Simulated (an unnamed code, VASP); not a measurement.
# Two plane-wave programs on Si

File POSCAR:

```
Si
1.0
   -3.2405241826      3.2405241826      3.4067049100
    3.2405241826     -3.2405241826      3.4067049100
    3.2405241826      3.2405241826     -3.4067049100
Si
8
Direct
    0.2013996517      0.2013996517      0.2013996517
    0.5000000000      0.0000000000      0.2986003483
    0.2986003483      0.5000000000      0.0000000000
    0.0000000000      0.2986003483      0.5000000000
    0.7986003483      0.7986003483      0.7986003483
    0.5000000000      0.0000000000      0.7013996517
    0.7013996517      0.5000000000      0.0000000000
    0.0000000000      0.7013996517      0.5000000000
```

INCAR.step1

```
PREC     = Accurate       # precision mode
ENCUT    = 520            # plane-wave cutoff, eV
ISMEAR   = 0              # smearing method
SIGMA    = 0.15           # smearing width, eV
LREAL    = False          # projectors in reciprocal space
LASPH    = True           # aspherical terms in the spheres
NELM     = 60             # most SCF steps
NBANDS   = 26             # bands
GGA      = PE             # functional
ALGO     = Normal         # electronic algorithm
EDIFF    = 1E-4           # SCF threshold, eV
LWAVE    = True           # write WAVECAR
LCHARG   = False          # write CHGCAR
```

The input INCAR.step2:

```
PREC     = Accurate       # precision mode
ENCUT    = 520            # plane-wave cutoff, eV
EDIFF    = 1E-6           # SCF threshold, eV
ISMEAR   = 0              # smearing method
SIGMA    = 0.15           # smearing width, eV
LREAL    = False          # projectors in reciprocal space
LASPH    = True           # aspherical terms in the spheres
NELM     = 60             # most SCF steps
ALGO     = Normal         # electronic algorithm
ISIF     = 2              # what is computed and relaxed
LWAVE    = False          # write WAVECAR
LCHARG   = True           # write CHGCAR
METAGGA  = R2SCAN         # meta-GGA
LMIXTAU  = True         
LELF     = True           # ELF
LVHAR    = True         
NBANDS   = 26             # bands
ISTART   = 1
```

File KPOINTS:

```
regular mesh
0
Gamma
  8 8 8
```

Input for the unnamed code:

```yaml
crystal:
  lattice:
    - [-3.2405241826, 3.2405241826, 3.40670491]
    - [3.2405241826, -3.2405241826, 3.40670491]
    - [3.2405241826, 3.2405241826, -3.40670491]
  atoms:
    - { symbol: Si, position: [0.2013996517, 0.2013996517, 0.2013996517] }
    - { symbol: Si, position: [0.5, 0.0, 0.2986003483] }
    - { symbol: Si, position: [0.2986003483, 0.5, 0.0] }
    - { symbol: Si, position: [0.0, 0.2986003483, 0.5] }
    - { symbol: Si, position: [0.7986003483, 0.7986003483, 0.7986003483] }
    - { symbol: Si, position: [0.5, 0.0, 0.7013996517] }
    - { symbol: Si, position: [0.7013996517, 0.5, 0.0] }
    - { symbol: Si, position: [0.0, 0.7013996517, 0.5] }
basis:
  ecutwfc: 500
kpoints:
  mp_grid: { grid: [8, 8, 8] }
hamiltonian:
  xc: r2scan
scf:
  occupations: { method: gaussian, width: 0.15 }
output:
  forces: true
  stress: true
  eigenvalues: true
```

Change from the starting cell: strain -0.025 along x and y, +0.025 along z, atoms carried along.

Alike in both runs: task single point; functional r2SCAN; k mesh 8 × 8 × 8; occupations gaussian, width 0.15 eV; no spin polarisation.

|  | VASP | unnamed code |
| --- | --- | --- |
| version | VASP 6.6.1 | unnamed code |
| potentials or method | VASP PAW PBE potentials, release 64 (Si) | scalar-relativistic, plane waves, PAW |
| plane-wave cutoff (eV) | 520 | 500 |
| valence electrons in the cell | 32 | 32 |

|  | VASP | unnamed code | unnamed code less VASP |
| --- | --- | --- | --- |
| gap on the k mesh at the Fermi level (eV) | none | none | - |
| pressure (GPa) | 2.7 | 2.9 | +0.23 |
| traceless stress, the component that is largest in VASP (GPa) | -5.96 | -5.92 | +0.039 |
| rms of the force components (eV/Å) | 0.187 | 0.191 | +0.0042 |

VASP's potentials were made for PBE, not for r2SCAN. Atom by atom the forces differ by 0.006 eV/Å (rms over components). A gap of «none» marks a metal or a gap that the smearing closes. The functional is the same, so the differences come from potentials, cutoffs and numerics.

How long it took:

- unnamed code: 9.1 s of wall time on 2 threads of an Intel Xeon 6975P-C (Granite Rapids), started by `dft run input.yaml --threads 2 --pin off --max-ram 5120MiB --backend cpu --events-out ev --progress --plain --runs-dir out`.

Each time is that of a single run on a shared host, so it is rough. A time includes anything else that the run computed. The unnamed code was a development build.
